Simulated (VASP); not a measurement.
# Ge2Rh: single point with PBE

Crystal: Ge2Rh.

```
Ge Rh
1.0
     3.64554    0.00000    0.00000
    -1.82277    3.15713    0.00000
     0.00000    0.00000    3.93621
Ge Rh
2 1
Direct
  0.33333 0.66667 0.50000
  0.66667 0.33333 0.50000
  0.00000 0.00000 0.00000
```

```
Program             : VASP 6.6.1
Task                : single point
Functional          : PBE
Potentials or basis : VASP PAW PBE potentials, release 64 (Ge_d, Rh_pv)
Cutoff              : 500 eV
k mesh              : 6 × 6 × 4
Occupations         : gaussian, width 0.1 eV
Spin                : no spin polarisation
```

```
Pressure               : 37.9 GPa
Band gap on the k mesh : zero (an odd number of electrons rules out a gap without spin polarisation)
```

Stress tensor (GPa, compression positive):
```
55.89  0.00  0.00
 0.00 55.89  0.00
 0.00  0.00  2.07
```

Levels at points of the mesh, in eV from the Fermi level:
| k point | band 19 | band 20 | band 21 | band 22 | band 23 | band 24 |
| --- | --- | --- | --- | --- | --- | --- |
| (0.00, 0.00, 0.00) | -1.60 | -1.60 | 0.32 | 0.32 | 0.84 | 1.76 |
| (0.50, 0.00, 0.00) | -1.84 | -0.95 | -0.72 | 1.07 | 1.22 | 3.20 |
| (0.00, 0.00, 0.50) | -2.00 | -1.89 | -1.89 | -1.62 | 1.78 | 5.05 |
| (0.50, 0.00, 0.50) | -1.26 | -0.87 | -0.49 | 0.32 | 0.48 | 0.52 |

Run time: 34 s on 1 thread of Intel(R) Xeon(R) Processor (Emerald Rapids), with other jobs on the host, peak memory 0.17 GiB.

Caveat: the k points lie up to 0.40 Å⁻¹ apart, too coarse for converged energies and pressures of a metal; an odd number of electrons without spin polarisation forces a metal; a magnetic or distorted state may lie lower.
